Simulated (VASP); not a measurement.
# Cu (P6_3/mmc) in VASP: notebook

The runs below take Cu through single point, relaxation of cell and atoms, with PBEsol+D3(BJ), BLYP+D3(BJ), PBEsol.

All numbers are computed with VASP 6.6.1; they aren't measurements. Logs are shortened: lines on timing, memory, paths and dates and some standing lists are left out, and cuts for length are marked.

## Step 1: The cell of the first run

Symmetry: P6_3/mmc, No. 194, hexagonal system. The conventional cell has a = 2.478 Å, b = 2.478 Å, c = 8.135 Å, α = 90.00°, β = 90.00°, γ = 120.00°. Within 3.3 Å of Cu (site symmetry -3m) lie 12 Cu at 2.48 to 2.49 Å. Cu (site symmetry -6m2) has 12 Cu at 2.48 to 2.49 Å within 3.3 Å.

This isn't the form of Cu at room conditions, which is fcc.

## Step 2: Single point, PBEsol+D3(BJ)

Input file INCAR:

```
SYSTEM = Cu
PREC = Accurate
ENCUT = 600
EDIFF = 1E-6
ISMEAR = 0
SIGMA = 0.05
LREAL = .FALSE.
LASPH = .TRUE.
NELM = 120
ALGO = Normal
ISIF = 2
LWAVE = .FALSE.
LCHARG = .FALSE.
GGA = PS
IVDW = 12
NBANDS = 30
GGA_COMPAT = .FALSE.
```

Input file KPOINTS:

```
regular mesh
0
G
  9 9 3
  0 0 0
```

Input file POSCAR:

```
Cu
1.0
    2.4778259997      0.0000000000      0.0000000000
   -1.2389129999      2.1458602619      0.0000000000
    0.0000000000      0.0000000000      8.1348593579
Cu
4
Direct
    0.0000000000      0.0000000000      0.0000000000
    0.3333333333      0.6666666667      0.2500000000
    0.0000000000      0.0000000000      0.5000000000
    0.6666666667      0.3333333333      0.7500000000
```

Potentials or basis: VASP PAW PBE potentials, release 64 (Cu).

The run is started by

```bash
$ cat potpaw_PBE.64/Cu/POTCAR > POTCAR
$ mpirun -np 1 vasp_std > vasp.out
```

OUTCAR:

```text
SYSTEM = Cu
   PREC = Accurate
   ENCUT = 600
   EDIFF = 1E-6
   ISMEAR = 0
   LREAL = .FALSE.
   LASPH = .TRUE.
   NELM = 120
   ISIF = 2
   GGA = PS
   IVDW = 12
 IVDW          = 12

 ion  position               nearest neighbor table
   1  0.000  0.000  0.000-   2 2.49   4 2.49   4 2.49   2 2.49   4 2.49   2 2.49
   2  0.333  0.667  0.250-   1 2.49   3 2.49   1 2.49   3 2.49   1 2.49   3 2.49
   3  0.000  0.000  0.500-   2 2.49   4 2.49   4 2.49   2 2.49   4 2.49   2 2.49
   4  0.667  0.333  0.750-   1 2.49   3 2.49   1 2.49   3 2.49   1 2.49   3 2.49

  LATTYP: Found a hexagonal cell.
 ALAT       =     2.4778259997
 C/A-ratio  =     3.2830632009

  Lattice vectors:

 A1 = (   2.4778259997,   0.0000000000,   0.0000000000)
 A2 = (  -1.2389129999,   2.1458602619,   0.0000000000)
 A3 = (   0.0000000000,   0.0000000000,   8.1348593579)

Analysis of symmetry for initial positions (statically):
=====================================================================
 Subroutine PRICEL returns:
 Original cell was already a primitive cell.

 Routine SETGRP: Setting up the symmetry group for a
 hexagonal supercell.

 Subroutine GETGRP returns: Found 24 space group operations
 (whereof 12 operations were pure point group operations)
 out of a pool of 24 trial point group operations.

The static configuration has the point symmetry D_3d.
 The point group associated with its full space group is D_6h.

Analysis of symmetry for dynamics (positions and initial velocities):
=====================================================================
 Subroutine PRICEL returns:
 Original cell was already a primitive cell.

 Routine SETGRP: Setting up the symmetry group for a
 hexagonal supercell.

 Subroutine GETGRP returns: Found 24 space group operations
 (whereof 12 operations were pure point group operations)
 out of a pool of 24 trial point group operations.

The dynamic configuration has the point symmetry D_3d.
 The point group associated with its full space group is D_6h.

 Subroutine INISYM returns: Found 24 space group operations
 (whereof 12 operations are pure point group operations),
 and found     1 'primitive' translations

----------------------------------------------------------------------------------------

                                     Primitive cell

  volume of cell :      43.2536

  direct lattice vectors                    reciprocal lattice vectors
     2.477826000  0.000000000  0.000000000     0.403579590  0.233006785  0.000000000
    -1.238913000  2.145860262  0.000000000     0.000000000  0.466013569  0.000000000
     0.000000000  0.000000000  8.134859358     0.000000000  0.000000000  0.122927755

  length of vectors
     2.477826000  2.477826000  8.134859358     0.466013569  0.466013569  0.122927755

  position of ions in fractional coordinates (direct lattice)
     0.000000000  0.000000000  0.000000000
     0.333333333  0.666666667  0.250000000
     0.000000000  0.000000000  0.500000000
     0.666666667  0.333333333  0.750000000

  ion indices of the primitive-cell ions
   primitive index   ion index
                 1           1
                 2           2
                 3           3
                 4           4

----------------------------------------------------------------------------------------

 KPOINTS: regular mesh

Automatic generation of k-mesh.
 Grid dimensions read from file:
 generate k-points for:    9    9    3

 Generating k-lattice:

  Cartesian coordinates                     Fractional coordinates (reciprocal lattice)
     0.044842177  0.025889643  0.000000000     0.111111111 -0.000000000  0.000000000
     0.000000000  0.051779285  0.000000000     0.000000000  0.111111111  0.000000000
     0.000000000  0.000000000  0.040975918     0.000000000  0.000000000  0.333333333

  Length of vectors
     0.051779285  0.051779285  0.040975918

  Shift w.r.t. Gamma in fractional coordinates (k-lattice)
     0.000000000  0.000000000  0.000000000

 Subroutine IBZKPT returns following result:
 ===========================================

 Found     24 irreducible k-points:

 Following reciprocal coordinates:
            Coordinates               Weight
  0.000000  0.000000  0.000000      1.000000
  0.111111  0.000000  0.000000      6.000000
  0.222222  0.000000  0.000000      6.000000
  0.333333  0.000000  0.000000      6.000000
  0.444444  0.000000  0.000000      6.000000
  0.111111  0.111111  0.000000      6.000000
[... 16 lines left out ...]
  0.333333  0.222222  0.333333     24.000000
  0.333333  0.333333  0.333333      4.000000
   k-points           NKPTS =     24   k-points in BZ     NKDIM =     24   number of bands    NBANDS=     30
   number of dos      NEDOS =    301   number of ions     NIONS =      4
   total plane-waves  NPLWV =  28000
   dimension x,y,z NGX =    20 NGY =   20 NGZ =   70
   dimension x,y,z NGXF=    40 NGYF=   40 NGZF=  140
   ions per type =               4
   NGX,Y,Z   is equivalent  to a cutoff of  13.42, 13.42, 14.31 a.u.
   NGXF,Y,Z  is equivalent  to a cutoff of  26.84, 26.84, 28.61 a.u.
 SYSTEM =  Cu
   PREC   = accura    normal or accurate (medium, high low for compatibility)
   ISTART =      0    job   : 0-new  1-cont  2-samecut
   ICHARG =      2    charge: 1-file 2-atom 10-const
   ISPIN  =      1    spin polarized calculation?
   LNONCOLLINEAR =      F non collinear calculations
   LSORBIT =      F    spin-orbit coupling
   LASPH  =      T    aspherical Exc in radial PAW
   ENCUT  =  600.0 eV  44.10 Ry    6.64 a.u.   4.95  4.95 16.25*2*pi/ulx,y,z
   NELM   =    120;   NELMIN=  2; NELMDL= -5     # of ELM steps
   EDIFF  = 0.1E-05   stopping-criterion for ELM
   LREAL  =      F    real-space projection
   EDIFFG = 0.1E-04   stopping-criterion for IOM
   NSW    =      0    number of steps for IOM
   IBRION =     -1    ionic relax: 0-MD 1-quasi-New 2-CG
   NFREE  =      0    steps in history (QN), initial steepest desc. (CG)
   ISIF   =      2    stress and relaxation
   ISYM   =      2    0-nonsym 1-usesym 2-fastsym
   POTIM  = 0.5000    time-step for ionic-motion
   TEBEG  =    0.0;   TEEND  =   0.0 temperature during run
   PSTRESS=    0.0 pullay stress
   NELECT =      44.0000    total number of electrons
   NUPDOWN=      -1.0000    fix difference up-down
   EMIN   =  10.00;   EMAX   =-10.00  energy-range for DOS
   EFERMI =   0.00;   METHOD = LEGACY
   ISMEAR =     0;   SIGMA  =   0.05  broadening in eV -4-tet -1-fermi 0-gaus
   EFERMI_NEDOS =   21; number of points for ismear=-14 and -15
   IALGO  =     38    algorithm
   IMIX   =      4    mixing-type and parameters
     AMIX     =   0.40;   BMIX     =  1.00
     AMIX_MAG =   1.60;   BMIX_MAG =  1.00
  volume/ion in A,a.u.               =      10.81        72.97
  Fermi-wavevector in a.u.,A,eV,Ry     =   1.646462  3.111361 36.883164  2.710836
  Thomas-Fermi vector in A             =   2.736086
   LORBIT       =      0    0 simple, 1 ext, 2 COOP (PROOUT), +10 PAW based schemes
   GGA     = PS    functional components
   LHFCALC =     F    Hartree Fock is set to
   AEXX    =    0.0000 exact exchange contribution
   IVDW    =    12    specifies the selected vdW correction
   LEPSILON=     F    determine dielectric tensor
   LRPA    =     F    only Hartree local field effects (RPA)
 non-spin polarized calculation
 Gauss-broadening in eV      SIGMA  =   0.05
  energy-cutoff  :      600.00
  volume of cell :       43.25
 maximum number of plane-waves:      1479
 NGX is ok and might be reduce to    20

 number of electron      44.0000015 magnetization

 Free energy of the ion-electron system (eV)
  ---------------------------------------------------
  ext. energy  EPLUGINS =         0.00000000
  ---------------------------------------------------
  free energy    TOTEN  =       -17.16828765 eV

  energy without entropy =      -17.16541630  energy(sigma->0) =      -17.16685197

 E-fermi :   8.5046     XC(G=0): -13.4313

 val. band max:        8.4777878587   @ k =   0.2222   0.1111   0.3333
 cond. band min:       8.5545166103   @ k =   0.2222   0.2222   0.0000
 fundamental gap:      0.0767287515
 Fermi energy:         8.5046350625

 k-point     1 :       0.0000    0.0000    0.0000
  band No.  band energies     occupation
      1      -1.5423      2.00000
      2       0.6836      2.00000
      3       0.6952      2.00000
      4       2.9095      2.00000
      5       4.9089      2.00000
      6       4.9238      2.00000
[... 22 lines left out ...]
     29      31.1769      0.00000
     30      31.8503      0.00000

 k-point     2 :       0.1111    0.0000    0.0000
  band No.  band energies     occupation
      1      -1.1175      2.00000
      2       1.0577      2.00000
      3       1.0689      2.00000
      4       3.1615      2.00000
      5       4.7332      2.00000
      6       4.8282      2.00000
[... 22 lines left out ...]
     29      28.2528      0.00000
     30      28.2818      0.00000

 k-point     3 :       0.2222    0.0000    0.0000
  band No.  band energies     occupation
      1       0.0949      2.00000
      2       2.0274      2.00000
      3       2.0358      2.00000
      4       3.6915      2.00000
      5       4.4838      2.00000
      6       4.5431      2.00000
[... 22 lines left out ...]
     29      23.0722      0.00000
     30      23.5287      0.00000

 k-point     4 :       0.3333    0.0000    0.0000
  band No.  band energies     occupation
      1       1.7973      2.00000
      2       2.8972      2.00000
      3       2.9122      2.00000
      4       3.7830      2.00000
      5       4.1522      2.00000
      6       4.3103      2.00000
[... 22 lines left out ...]
     29      23.6645      0.00000
     30      23.7262      0.00000

 k-point     5 :       0.4444    0.0000    0.0000
  band No.  band energies     occupation
      1       2.8977      2.00000
      2       3.0710      2.00000
      3       3.3318      2.00000
      4       3.6337      2.00000
      5       4.0100      2.00000
      6       4.1131      2.00000
[... 22 lines left out ...]
     29      20.1951      0.00000
     30      20.6501      0.00000
[... 526 lines left out ...]
     29      19.9806      0.00000
     30      20.8535      0.00000

 k-point    22 :       0.2222    0.2222    0.3333
  band No.  band energies     occupation
      1       2.8179      2.00000
      2       3.0963      2.00000
      3       3.7308      2.00000
      4       3.9164      2.00000
      5       4.2642      2.00000
      6       4.2889      2.00000
[... 22 lines left out ...]
     29      18.8214      0.00000
     30      20.6587      0.00000

 k-point    23 :       0.3333    0.2222    0.3333
  band No.  band energies     occupation
      1       3.6400      2.00000
      2       3.7060      2.00000
      3       3.8232      2.00000
      4       3.9220      2.00000
      5       4.0632      2.00000
      6       4.2745      2.00000
[... 22 lines left out ...]
     29      17.4983      0.00000
     30      18.7444      0.00000

 k-point    24 :       0.3333    0.3333    0.3333
  band No.  band energies     occupation
      1       4.0426      2.00000
      2       4.0426      2.00000
      3       4.1026      2.00000
      4       4.1758      2.00000
      5       4.1954      2.00000
      6       4.1954      2.00000
[... 22 lines left out ...]
     29      16.7858      0.00000
     30      18.4603      0.00000

------------------------ aborting loop because EDIFF is reached ----------------------------------------

 Edisp (eV)   -2.29145

 E8    (eV) :    -1.4950

  FORCE on cell =-STRESS in cart. coord.  units (eV):
  Direction    XX          YY          ZZ          XY          YZ          ZX
  --------------------------------------------------------------------------------------
  -------------------------------------------------------------------------------------
  Total       0.19978     0.19978     0.20277    -0.00000    -0.00000     0.00000
  in kB       7.40002     7.40002     7.51104    -0.00000    -0.00000     0.00000
  external pressure =        7.44 kB  Pullay stress =        0.00 kB

 VOLUME and BASIS-vectors are now :
 -----------------------------------------------------------------------------
  energy-cutoff  :      600.00
  volume of cell :       43.25
      direct lattice vectors                 reciprocal lattice vectors
     2.477826000  0.000000000  0.000000000     0.403579590  0.233006785  0.000000000
    -1.238913000  2.145860262  0.000000000     0.000000000  0.466013569  0.000000000
     0.000000000  0.000000000  8.134859358     0.000000000  0.000000000  0.122927755

 POSITION                                       TOTAL-FORCE (eV/Angst)
 -----------------------------------------------------------------------------------
      0.00000      0.00000      0.00000        -0.000000      0.000000      0.000000
     -0.00000      1.43057      2.03371        -0.000000      0.000000      0.000000
      0.00000      0.00000      4.06743        -0.000000      0.000000      0.000000
      1.23891      0.71529      6.10114         0.000000     -0.000000      0.000000
 -----------------------------------------------------------------------------------
    total drift:                                0.000000     -0.000000      0.000000

  FREE ENERGIE OF THE ION-ELECTRON SYSTEM (eV)
  ---------------------------------------------------
  free  energy   TOTEN  =       -19.4597333124 eV

  energy  without entropy=      -19.4568619627  energy(sigma->0) =      -19.45829764
```

Wall time 42 s (1 thread of Intel Xeon 6975P-C (Granite Rapids), shared host); peak memory 0.18 GiB.

Results:

* Free energy: -19.4597 eV
* Pressure: 0.7 GPa
* Band gap on the k mesh: zero (bands 22 and 23 overlap by 5.32 eV)
* Dispersion energy per atom: -0.573 eV

Caveat: the PAW data sets were made with another functional, which shifts forces and pressure a little.

(Part 1 of 4 ends here.)

The gap in the log of VASP goes by the Fermi energy; the results here count the filled bands.